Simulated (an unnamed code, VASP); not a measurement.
**One calculation of AgBr, two programs**

Contents of INCAR:

```
PREC = Accurate
ENCUT = 500
EDIFF = 1E-6
ISMEAR = -1
SIGMA = 0.03
LREAL = False
LASPH = True
NELM = 120
ALGO = Normal
ISIF = 2
LWAVE = False
LCHARG = False
GGA = PE
NBANDS = 16
GGA_COMPAT = False
```

File KPOINTS:

```
regular mesh
0
Gamma
  7 7 7
```

POSCAR

```
AgBr
1.0
    0.0000000000      2.9426535862      2.9426535862
    2.9426535862      0.0000000000      2.9426535862
    2.9426535862      2.9426535862      0.0000000000
Ag Br
1 1
Direct
    0.5000000000      0.5000000000      0.5000000000
    0.0000000000      0.0000000000      0.0000000000
```

Input for the unnamed code:

```yaml
crystal:
  lattice:
    - [0.0, 2.9426535862, 2.9426535862]
    - [2.9426535862, 0.0, 2.9426535862]
    - [2.9426535862, 2.9426535862, 0.0]
  atoms:
    - { symbol: Ag, position: [0.5, 0.5, 0.5] }
    - { symbol: Br, position: [0.0, 0.0, 0.0] }
kpoints:
  mp_grid: { grid: [7, 7, 7] }
  band_path:
    path:
      - [0.0, 0.0, 0.0]
      - [0.5, 0.0, 0.5]
      - [0.625, 0.25, 0.625]
      - [0.375, 0.375, 0.75]
      - [0.0, 0.0, 0.0]
      - [0.5, 0.5, 0.5]
      - [0.5, 0.25, 0.75]
      - [0.5, 0.0, 0.5]
    npoints: 5
scf:
  occupations: { method: fermi_dirac, width: 0.03 }
hamiltonian:
  xc: pbe
  pseudopotentials: { kind: all_electron, lapw: { basis_error: 0.0005 } }
output:
  forces: true
  stress: true
  eigenvalues: true
```

Change from the starting cell: volume scaled by 1.06.

Alike in both runs: task single point; functional PBE; k mesh 7 × 7 × 7; occupations fermi-dirac, width 0.03 eV; no spin polarisation.

```csv
,VASP,unnamed code
version,VASP 6.6.1,unnamed code
potentials or method,"VASP PAW PBE potentials, release 64 (Ag, Br), cutoff 500 eV","all-electron LAPW, scalar-relativistic"
```

```csv
,VASP,unnamed code,unnamed code less VASP
pressure (GPa),-0.9,-0.8,+0.03
```

The unnamed code ran all-electron here, and VASP with PAW potentials.

Run times:

- unnamed code: 4.7 s of wall time on 1 thread of an Intel Xeon 6975P-C (Granite Rapids), started by `dft run input.yaml --threads 1 --pin off --max-ram 3072MiB --backend cpu --events-out ev --progress --plain --runs-dir out`.

Each run was timed once on a shared host, so it is rough. A time includes anything else that the run computed. The unnamed code was a development build.
